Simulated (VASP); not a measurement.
# Al15TeN15 (a cell with a defect) in VASP: further runs

Runs on Al15TeN15 (a cell with a defect). Level: PBE. Tasks: relaxation of the atoms.

Program: VASP 6.6.1. These are calculated values, not measurements. Logs are shortened: lines on timing, memory, paths and dates and some standing lists are left out, and cuts for length are marked.

### Step 1. The cell of the first run

The cell holds a defect, 31 atoms: a = 6.260 Å, b = 6.260 Å, c = 10.035 Å, α = 90.00°, β = 90.00°, γ = 120.00°.

### Step 2. Relaxation of the atoms, PBE

File INCAR:

```
PREC = Accurate ; ENCUT = 520
EDIFF = 1E-6 ; ISMEAR = 0
SIGMA = 0.01 ; LREAL = Auto
LASPH = True ; NELM = 60
ALGO = Normal ; ISIF = 2
LWAVE = False ; LCHARG = False
GGA = PE ; IBRION = 2
NSW = 100 ; EDIFFG = -0.03
NELECT = 128.0
```

File KPOINTS:

```
Automatic mesh
0
Gamma
  1 1 1
  0.25 0.25 0.25
```

File POSCAR:

```
Al15TeN15
1.0
    6.2595139100      0.0000000600      0.0000000000
   -3.1297570100      5.4208980300      0.0000000000
    0.0000000000      0.0000000000     10.0348065900
Al Te N
15 1 15
Direct
    0.3333333300      0.1666666700      0.2496176900
    0.3333333300      0.1666666700      0.7496176900
    0.1666666700      0.3333333300      0.9996176900
    0.3333333300      0.6666666700      0.2496176900
    0.1666666700      0.8333333300      0.4996176900
    0.3333333300      0.6666666700      0.7496176900
    0.1666666700      0.8333333300      0.9996176900
    0.8333333300      0.1666666700      0.2496176900
    0.6666666700      0.3333333300      0.4996176900
    0.8333333300      0.1666666700      0.7496176900
    0.6666666700      0.3333333300      0.9996176900
    0.8333333300      0.6666666700      0.2496176900
    0.6666666700      0.8333333300      0.4996176900
    0.8333333300      0.6666666700      0.7496176900
    0.6666666700      0.8333333300      0.9996176900
    0.3333333300      0.1666666700      0.4403823100
    0.1666666700      0.3333333300      0.1903823100
    0.3333333300      0.1666666700      0.9403823100
    0.1666666700      0.3333333300      0.6903823100
    0.3333333300      0.6666666700      0.4403823100
    0.1666666700      0.8333333300      0.1903823100
    0.3333333300      0.6666666700      0.9403823100
    0.1666666700      0.8333333300      0.6903823100
    0.8333333300      0.1666666700      0.4403823100
    0.6666666700      0.3333333300      0.1903823100
    0.8333333300      0.1666666700      0.9403823100
    0.6666666700      0.3333333300      0.6903823100
    0.8333333300      0.6666666700      0.4403823100
    0.6666666700      0.8333333300      0.1903823100
    0.8333333300      0.6666666700      0.9403823100
    0.6666666700      0.8333333300      0.6903823100
```

Potentials or basis: VASP PAW PBE potentials, release 64 (Al, Te, N).

Started as:

```
> cat potpaw_PBE.64/Al/POTCAR potpaw_PBE.64/Te/POTCAR potpaw_PBE.64/N/POTCAR > POTCAR
> mpirun -np 1 vasp_std > vasp.out
```

OUTCAR:

```text
PREC = Accurate
   ENCUT = 520
   EDIFF = 1E-6
   ISMEAR = 0
   LREAL = Auto
   LASPH = True
   NELM = 60
   ISIF = 2
   GGA = PE
   IBRION = 2
   NSW = 100
   EDIFFG = -0.03
   NELECT = 128.0

 ion  position               nearest neighbor table
   1  0.333  0.167  0.250-  17 1.90  25 1.90  21 1.90  16 1.91   3 3.09   9 3.09  11 3.09   5 3.09
                             7 3.09  12 3.13  12 3.13   8 3.13   8 3.13   4 3.13   4 3.13
   2  0.333  0.167  0.750-  19 1.90  27 1.90  23 1.90  18 1.91   3 3.09   9 3.09  11 3.09   5 3.09
                             7 3.09  16 3.10  14 3.13  14 3.13  10 3.13  10 3.13   6 3.13   6 3.13
   3  0.167  0.333  1.000-  18 1.90  26 1.90  22 1.90  17 1.91   1 3.09   2 3.09   8 3.09  10 3.09
                             4 3.09   6 3.09  15 3.13  15 3.13  11 3.13  11 3.13   7 3.13   7 3.13
   4  0.333  0.667  0.250-  21 1.90  29 1.90  17 1.90  20 1.91   5 3.09   7 3.09  13 3.09  15 3.09
                             3 3.09   8 3.13   8 3.13  12 3.13  12 3.13   1 3.13   1 3.13
   5  0.167  0.833  0.500-  20 1.90  28 1.90  16 1.90  23 1.91   4 3.09   6 3.09  12 3.09  14 3.09
                             1 3.09   2 3.09   9 3.13   9 3.13  13 3.13  13 3.13
   6  0.333  0.667  0.750-  23 1.90  31 1.90  19 1.90  22 1.91   5 3.09   7 3.09  13 3.09  15 3.09
                             3 3.09  10 3.13  10 3.13  14 3.13  14 3.13   2 3.13   2 3.13
   7  0.167  0.833  1.000-  22 1.90  30 1.90  18 1.90  21 1.91   4 3.09   6 3.09  12 3.09  14 3.09
                             1 3.09   2 3.09  11 3.13  11 3.13  15 3.13  15 3.13   3 3.13   3 3.13
   8  0.833  0.167  0.250-  25 1.90  17 1.90  29 1.90  24 1.91   9 3.09  11 3.09   3 3.09  13 3.09
                            15 3.09   4 3.13   4 3.13   1 3.13   1 3.13  12 3.13  12 3.13
   9  0.667  0.333  0.500-  24 1.90  16 1.90  28 1.90  27 1.91   8 3.09  10 3.09   1 3.09   2 3.09
[... 15 lines left out ...]
  18  0.333  0.167  0.940-   3 1.90  11 1.90   7 1.90   2 1.91
  19  0.167  0.333  0.690-   2 1.90  10 1.90   6 1.90
  20  0.333  0.667  0.440-   5 1.90  13 1.90   4 1.91
  21  0.167  0.833  0.190-   4 1.90  12 1.90   1 1.90   7 1.91
  22  0.333  0.667  0.940-   7 1.90  15 1.90   3 1.90   6 1.91
  23  0.167  0.833  0.690-   6 1.90  14 1.90   2 1.90   5 1.91
  24  0.833  0.167  0.440-   9 1.90  13 1.90   8 1.91
  25  0.667  0.333  0.190-   8 1.90   1 1.90  12 1.90  11 1.91
  26  0.833  0.167  0.940-  11 1.90   3 1.90  15 1.90  10 1.91
  27  0.667  0.333  0.690-  10 1.90   2 1.90  14 1.90   9 1.91
  28  0.833  0.667  0.440-  13 1.90   5 1.90   9 1.90  12 1.91
  29  0.667  0.833  0.190-  12 1.90   4 1.90   8 1.90  15 1.91
  30  0.833  0.667  0.940-  15 1.90   7 1.90  11 1.90  14 1.91
  31  0.667  0.833  0.690-  14 1.90   6 1.90  10 1.90  13 1.91

  LATTYP: Found a hexagonal cell.
 ALAT       =     6.2595139100
 C/A-ratio  =     1.6031287308

  Lattice vectors:

 A1 = (   6.2595139100,   0.0000000600,   0.0000000000)
 A2 = (  -3.1297570100,   5.4208980300,   0.0000000000)
 A3 = (   0.0000000000,   0.0000000000,  10.0348065900)

Analysis of symmetry for initial positions (statically):
=====================================================================
 Subroutine PRICEL returns:
 Original cell was already a primitive cell.

 Routine SETGRP: Setting up the symmetry group for a
 hexagonal supercell.

 Subroutine GETGRP returns: Found  2 space group operations
 (whereof  1 operations were pure point group operations)
 out of a pool of 24 trial point group operations.

The static configuration has the point symmetry C_1 .
 The point group associated with its full space group is C_1h.

Analysis of symmetry for dynamics (positions and initial velocities):
=====================================================================
 Subroutine PRICEL returns:
 Original cell was already a primitive cell.

 Routine SETGRP: Setting up the symmetry group for a
 hexagonal supercell.

 Subroutine GETGRP returns: Found  2 space group operations
 (whereof  1 operations were pure point group operations)
[... 42 lines left out ...]
     AMIX     =   0.40;   BMIX     =  1.00
     AMIX_MAG =   1.60;   BMIX_MAG =  1.00
  volume/ion in A,a.u.               =      10.98        74.12
  Fermi-wavevector in a.u.,A,eV,Ry     =   1.181511  2.232733 18.993310  1.395969
  Thomas-Fermi vector in A             =   2.317783
   LORBIT       =      0    0 simple, 1 ext, 2 COOP (PROOUT), +10 PAW based schemes
   GGA     = PE    functional components
   LHFCALC =     F    Hartree Fock is set to
   AEXX    =    0.0000 exact exchange contribution
   IVDW    =     0    specifies the selected vdW correction
   LEPSILON=     F    determine dielectric tensor
   LRPA    =     F    only Hartree local field effects (RPA)
 conjugate gradient relaxation of ions
 non-spin polarized calculation
 Gauss-broadening in eV      SIGMA  =   0.01
  energy-cutoff  :      520.00
  volume of cell :      340.50
 maximum number of plane-waves:      9148
 NGX is ok and might be reduce to    48

--------------------------------------- Ionic step        1  -------------------------------------------

 number of electron     127.9999983 magnetization

 Free energy of the ion-electron system (eV)
  ---------------------------------------------------
  ext. energy  EPLUGINS =         0.00000000
  ---------------------------------------------------
  free energy    TOTEN  =      -193.12073848 eV

  energy without entropy =     -193.12073848  energy(sigma->0) =     -193.12073848

------------------------ aborting loop because EDIFF is reached ----------------------------------------

  FORCE on cell =-STRESS in cart. coord.  units (eV):
  Direction    XX          YY          ZZ          XY          YZ          ZX
  --------------------------------------------------------------------------------------
  -------------------------------------------------------------------------------------
  Total       43.1423489     62.3769402     73.7425433     16.6576440     -6.3234723     10.9525765
  in kB      202.9988199    293.5038446    346.9827133     78.3796469    -29.7539992     51.5354440
  external PRESSURE =     281.1617926 kB  Pullay stress =       0.0000000 kB
[... 176 lines left out ...]
  FREE ENERGIE OF THE ION-ELECTRON SYSTEM (eV)
  ---------------------------------------------------
  free  energy   TOTEN  =      -204.7515148395 eV

  energy  without entropy=     -204.7515148395  energy(sigma->0) =     -204.75151484

[... ionic steps 4 to 26 ...]

--------------------------------------- Ionic step       27  -------------------------------------------

 number of electron     127.9999998 magnetization

------------------------ aborting loop because EDIFF is reached ----------------------------------------
[... 125 lines left out ...]
--------------------------------------- Ionic step       29  -------------------------------------------

 number of electron     127.9999998 magnetization

 Free energy of the ion-electron system (eV)
  ---------------------------------------------------
  ext. energy  EPLUGINS =         0.00000000
  ---------------------------------------------------
  free energy    TOTEN  =      -206.63767949 eV

  energy without entropy =     -206.63767949  energy(sigma->0) =     -206.63767949

 E-fermi :   8.5812     XC(G=0): -10.9492

 val. band max:        8.5349894522   @ k =   0.2500   0.2500   0.2500
 cond. band min:      11.3106683433   @ k =  -0.2500   0.5000   0.2500
 fundamental gap:      2.7756788911
 Fermi energy:         8.5812431595

 k-point     1 :       0.2500    0.2500    0.2500
  band No.  band energies     occupation
      1      -8.6353      2.00000
      2      -8.0838      2.00000
      3      -8.0030      2.00000
      4      -7.9091      2.00000
      5      -7.5443      2.00000
      6      -7.3870      2.00000
[... 226 lines left out ...]
     75      13.1845      0.00000
     76      13.3160      0.00000
 [bands above 76 left out]

------------------------ aborting loop because EDIFF is reached ----------------------------------------

  FORCE on cell =-STRESS in cart. coord.  units (eV):
  Direction    XX          YY          ZZ          XY          YZ          ZX
  --------------------------------------------------------------------------------------
  -------------------------------------------------------------------------------------
  Total       35.7795927     36.6489781     45.0837553      0.7529098     -1.5713103      2.7215904
  in kB      168.3546510    172.4453929    212.1337701      3.5426862     -7.3935274     12.8059705
  external PRESSURE =     184.3112713 kB  Pullay stress =       0.0000000 kB
[... 46 lines left out ...]
  FREE ENERGIE OF THE ION-ELECTRON SYSTEM (eV)
  ---------------------------------------------------
  free  energy   TOTEN  =      -206.6376794859 eV

  energy  without entropy=     -206.6376794859  energy(sigma->0) =     -206.63767949

 reached required accuracy - stopping structural energy minimisation
```

Wall time 38 min (1 thread of Intel Xeon Platinum 8488C (Sapphire Rapids), shared host); peak memory 0.51 GiB.

What came out:

| Property | Result |
| --- | --- |
| Free energy | -206.6377 eV |
| Energy gained by relaxing | 436.0 meV/atom |
| Ionic steps | 29 |
| Largest force after relaxing | 0.022 eV/Å |

Forces on the atoms (eV/Å):
```
Al  -0.008  0.004 -0.005
Al  -0.018  0.010  0.004
Al   0.005 -0.003  0.006
Al  -0.001  0.001 -0.001
Al   0.014 -0.006 -0.008
Al   0.005  0.003 -0.009
Al   0.002 -0.003 -0.005
Al  -0.002  0.000 -0.001
Al   0.012 -0.009 -0.008
Al   0.000 -0.006 -0.009
Al   0.003  0.000 -0.005
Al   0.005 -0.003  0.010
Al   0.001 -0.001  0.001
Al   0.001 -0.001 -0.002
Al  -0.012  0.007 -0.008
Te  -0.011  0.006 -0.005
N    0.002 -0.001  0.008
N    0.001  0.000 -0.002
N    0.017 -0.010 -0.010
N   -0.016  0.004  0.000
N   -0.001  0.007  0.001
N    0.006 -0.008  0.009
N    0.003  0.003  0.010
N   -0.012  0.012  0.000
N   -0.006 -0.002  0.001
N    0.010 -0.001  0.009
N   -0.001 -0.004  0.010
N   -0.001  0.001  0.000
N    0.002 -0.001  0.007
N    0.000  0.000  0.009
N    0.001 -0.001 -0.012
```

Step by step:
| step | energy change (eV) | largest force (eV/Å) | pressure (GPa) |
| --- | --- | --- | --- |
| 1 | 0.0000 | 20.2051 | 28.12 |
| 2 | 4.5055 | 30.0606 | 28.25 |
| 3 | -11.6308 | 3.5435 | 18.85 |
| 4 | -11.7634 | 2.8358 | 18.93 |
| 5 | -11.7971 | 2.3732 | 19.04 |
| 6 | -12.7292 | 1.6275 | 19.11 |
| 7 | -12.7442 | 1.2908 | 19.02 |
| 8 | -13.1222 | 0.9378 | 18.53 |
| 9 | -13.1361 | 0.9037 | 18.46 |
| 10 | -13.3251 | 0.5284 | 18.25 |
| 11 | -13.3396 | 0.5261 | 18.20 |
| 12 | -13.4262 | 0.2563 | 18.31 |
| 13 | -13.4362 | 0.3363 | 18.37 |
| 14 | -13.4724 | 0.2300 | 18.42 |
| 15 | -13.4740 | 0.2953 | 18.43 |
| 16 | -13.4965 | 0.2039 | 18.47 |
| 17 | -13.4976 | 0.2234 | 18.48 |
| 18 | -13.5061 | 0.1320 | 18.44 |
| 19 | -13.5063 | 0.1141 | 18.44 |
| 20 | -13.5113 | 0.1033 | 18.43 |
| 21 | -13.5114 | 0.1167 | 18.42 |
| 22 | -13.5144 | 0.0810 | 18.43 |
| 23 | -13.5144 | 0.0837 | 18.43 |
| 24 | -13.5155 | 0.0794 | 18.42 |
| 25 | -13.5155 | 0.0699 | 18.42 |
| 26 | -13.5165 | 0.0352 | 18.43 |
| 27 | -13.5166 | 0.0365 | 18.43 |
| 28 | -13.5169 | 0.0310 | 18.43 |
| 29 | -13.5169 | 0.0216 | 18.43 |

Final structure:
```
CELL_PARAMETERS angstrom
6.25951 0.00000 0.00000
-3.12976 5.42090 0.00000
0.00000 0.00000 10.03481
ATOMIC_POSITIONS crystal
Al 0.33043 0.16957 0.22384
Al 0.33951 0.16049 0.74952
Al 0.16743 0.33257 0.97891
Al 0.33129 0.66553 0.25009
Al 0.16005 0.80379 0.50592
Al 0.33997 0.66033 0.75192
Al 0.16869 0.82750 0.99715
Al 0.83447 0.16871 0.25009
Al 0.69621 0.33995 0.50592
Al 0.83967 0.16003 0.75192
Al 0.67250 0.33131 0.99715
Al 0.83434 0.66566 0.25285
Al 0.66312 0.83688 0.49531
Al 0.83620 0.66380 0.75077
Al 0.66928 0.83072 0.00334
Te 0.26535 0.23465 0.46215
N 0.16122 0.33878 0.17135
N 0.34107 0.15893 0.94316
N 0.17168 0.32832 0.73309
N 0.34361 0.69230 0.43191
N 0.16192 0.82832 0.18315
N 0.34477 0.67545 0.94129
N 0.16853 0.82061 0.69746
N 0.80770 0.15639 0.43191
N 0.67168 0.33808 0.18315
N 0.82455 0.15523 0.94129
N 0.67939 0.33147 0.69746
N 0.83385 0.66615 0.44131
N 0.66912 0.83088 0.18918
N 0.83478 0.66522 0.93881
N 0.67095 0.82905 0.68899
```

Levels at points of the mesh, in eV from the Fermi level:
```csv
k point,band 62,band 63,band 64,band 65,band 66,band 67
"(0.25, 0.25, 0.25)",-1.56,-1.32,-0.05,2.87,3.45,3.53
```

Caveat: the k points lie up to 0.58 Å⁻¹ apart; the cell carries a net charge on a neutralising background, which shifts energy and pressure; the cell is charged against a uniform background, so pressure and absolute levels hang on convention; spin-orbit coupling is left out, which moves the levels of the heavy elements.

### Step 3. Relaxation of the atoms, PBE

File INCAR:

```
SYSTEM = Al15TeN15
ALGO     = Normal         ! electronic algorithm
EDIFF    = 1E-6           ! SCF threshold, eV
EDIFFG   = -0.03          ! ionic threshold
ENCUT    = 520            ! plane-wave cutoff, eV
GGA      = PE             ! functional
IBRION   = 2              ! ionic algorithm
ISIF     = 2              ! what is computed and relaxed
ISMEAR   = 0              ! smearing method
LASPH    = .TRUE.         ! aspherical terms in the spheres
LCHARG   = .FALSE.        ! write CHGCAR
LREAL    = Auto         
LWAVE    = .FALSE.        ! write WAVECAR
NELM     = 100            ! most SCF steps
NSW      = 100            ! ionic steps
PREC     = Accurate       ! precision mode
SIGMA    = 0.01           ! smearing width, eV
```

KPOINTS is that of step 2.

POSCAR is that of step 2.

Potentials or basis: VASP PAW PBE potentials, release 64 (Al, Te, N).

Started as:

```
> cat potpaw_PBE.64/Al/POTCAR potpaw_PBE.64/Te/POTCAR potpaw_PBE.64/N/POTCAR > POTCAR
> mpirun -np 1 vasp_std > vasp.out
```

It took 37 min on 1 thread of Intel Xeon Platinum 8488C (Sapphire Rapids), shared host; peak memory 0.51 GiB.

Results (log left out):

- Free energy: -222.8459 eV
- Energy gained by relaxing: 484.0 meV/atom
- Ionic steps: 28
- Pressure after relaxing: 5.1 GPa
- Largest force after relaxing: 0.024 eV/Å
- Band gap on the k mesh: 0.53 eV

Forces on the atoms (eV/Å):
```
Al  -0.006  0.004 -0.002
Al   0.008 -0.005  0.003
Al  -0.001  0.001 -0.008
Al  -0.002 -0.003  0.014
Al  -0.006  0.005  0.014
Al  -0.003  0.002  0.000
Al   0.005 -0.005  0.004
Al   0.001  0.003  0.014
Al  -0.007  0.003  0.014
Al  -0.003  0.001  0.000
Al   0.007 -0.002  0.004
Al   0.003 -0.002  0.011
Al  -0.002  0.001 -0.001
Al   0.000  0.000 -0.012
Al  -0.010  0.006 -0.010
Te   0.000  0.000  0.006
N    0.001 -0.001 -0.011
N    0.008 -0.005  0.022
N    0.006 -0.003 -0.004
N    0.009 -0.005 -0.017
N    0.001 -0.005 -0.016
N    0.000  0.008  0.009
N   -0.007  0.006 -0.007
N    0.009 -0.005 -0.017
N    0.005  0.001 -0.016
N   -0.007 -0.004  0.009
N   -0.008  0.003 -0.007
N   -0.001  0.001 -0.007
N    0.000  0.000 -0.002
N   -0.005  0.003  0.012
N    0.003 -0.002  0.003
```

Stress tensor (GPa, compression positive):
```
 2.27  1.58  3.18
 1.58  4.10 -1.83
 3.18 -1.83  8.89
```

The path:
```
step  energy change (eV)  largest force (eV/Å)  pressure (GPa)
   1              0.0000               20.9280           18.02
   2              3.5882               37.3823           14.81
   3            -12.9563                3.3780            7.09
   4            -13.0323                2.7674            7.15
   5            -13.0566                3.0874            7.25
   6            -14.1051                2.1206            6.36
   7            -14.1336                1.8889            6.30
   8            -14.6030                0.8734            5.57
   9            -14.6322                0.8587            5.44
  10            -14.8130                0.4839            5.15
  11            -14.8141                0.5445            5.13
  12            -14.8988                0.3474            5.13
  13            -14.9031                0.3502            5.13
  14            -14.9436                0.2375            5.16
  15            -14.9470                0.2993            5.18
  16            -14.9751                0.2429            5.19
  17            -14.9778                0.2358            5.20
  18            -14.9896                0.1303            5.19
  19            -14.9896                0.1362            5.19
  20            -14.9977                0.1047            5.16
  21            -14.9981                0.1172            5.15
  22            -15.0019                0.0870            5.10
  23            -15.0019                0.0736            5.11
  24            -15.0041                0.0479            5.09
  25            -15.0041                0.0517            5.09
  26            -15.0049                0.0369            5.09
  27            -15.0049                0.0361            5.09
  28            -15.0052                0.0241            5.09
```

Final structure:
```
Al Te N
1.0
     6.25951    0.00000    0.00000
    -3.12976    5.42090    0.00000
     0.00000    0.00000   10.03481
Al Te N
15 1 15
Direct
  0.32324 0.17676 0.21912
  0.34590 0.15410 0.75255
  0.16605 0.33395 0.99197
  0.33304 0.67372 0.24943
  0.15472 0.80398 0.51100
  0.34417 0.65606 0.74794
  0.16910 0.82658 0.99677
  0.82628 0.16696 0.24943
  0.69602 0.34528 0.51100
  0.84394 0.15583 0.74794
  0.67342 0.33090 0.99677
  0.83201 0.66799 0.25101
  0.66819 0.83181 0.49942
  0.83942 0.66058 0.75455
  0.67013 0.82987 0.00028
  0.25033 0.24967 0.47003
  0.15471 0.34529 0.17813
  0.33712 0.16288 0.94275
  0.18014 0.31986 0.69555
  0.34424 0.68858 0.43625
  0.16378 0.83617 0.18664
  0.34030 0.66541 0.93679
  0.17132 0.81705 0.69821
  0.81142 0.15576 0.43625
  0.66383 0.33622 0.18664
  0.83459 0.15970 0.93679
  0.68295 0.32868 0.69821
  0.83508 0.66492 0.44034
  0.66621 0.83379 0.18815
  0.83634 0.66366 0.94140
  0.67535 0.82465 0.68909
```

Levels at points of the mesh, in eV from the valence-band top:
| k point | band 61 | band 62 | band 63 | band 64 | band 65 | band 66 |
| --- | --- | --- | --- | --- | --- | --- |
| (0.25, 0.25, 0.25) | -1.83 | -0.70 | 0.00 | 0.90 | 3.94 | 4.50 |

Caveat: the k points lie up to 0.58 Å⁻¹ apart; spin-orbit coupling is left out, which moves the levels of the heavy elements.
